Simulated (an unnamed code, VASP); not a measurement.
Two plane-wave programs on NaH

```
Na H
1.0
     0.01598    2.41350    2.41350
     2.41350    0.01598    2.41350
     2.41350    2.41350    0.01598
Na H
1 1
Direct
  0.00000 0.00000 0.00000
  0.50000 0.50000 0.50000
```

Change from the starting cell: shear_111 strain +1.0%.

Alike in both runs: task single point; functional PBE; k mesh 10 × 10 × 10; occupations fermi-dirac, width 0.02 eV; no spin polarisation.

|  | VASP | unnamed code |
| --- | --- | --- |
| version | VASP 6.6.1 | unnamed code |
| potentials or method | VASP PAW PBE potentials, release 64 (Na_pv, H) | plane waves, PAW |
| plane-wave cutoff (eV) | 520 | 420 |
| valence electrons in the cell | 8 | 10 |

```csv
,VASP,unnamed code,unnamed code less VASP
gap on the k mesh at the Fermi level (eV),3.74,3.74,+0.002
pressure (GPa),0.3,0.3,+0.03
"traceless stress, the component that is largest in VASP (GPa)",-0.15,-0.15,0.000
```

VASP's potentials hold 8 valence electrons a cell and the unnamed code's 10, so a difference there can come from the potentials and not from the codes.

Run times:

|  | VASP | unnamed code |
| --- | --- | --- |
| wall time | not given | 0.75 s |
| run on | 1 core | 4 threads |
| processor | Intel Xeon Platinum 8259CL (Skylake/Cascade Lake) | Arm Neoverse V1 |
| launch command | `mpirun -np 1 vasp_std > vasp.out` | `dft run input.yaml --threads 4 --pin off --max-ram 4608MiB --backend cpu --events-out ev --progress --plain --runs-dir out` |

Each run was timed once on a shared host, so it is rough. A time includes anything else that the run computed. The unnamed code was a development build.
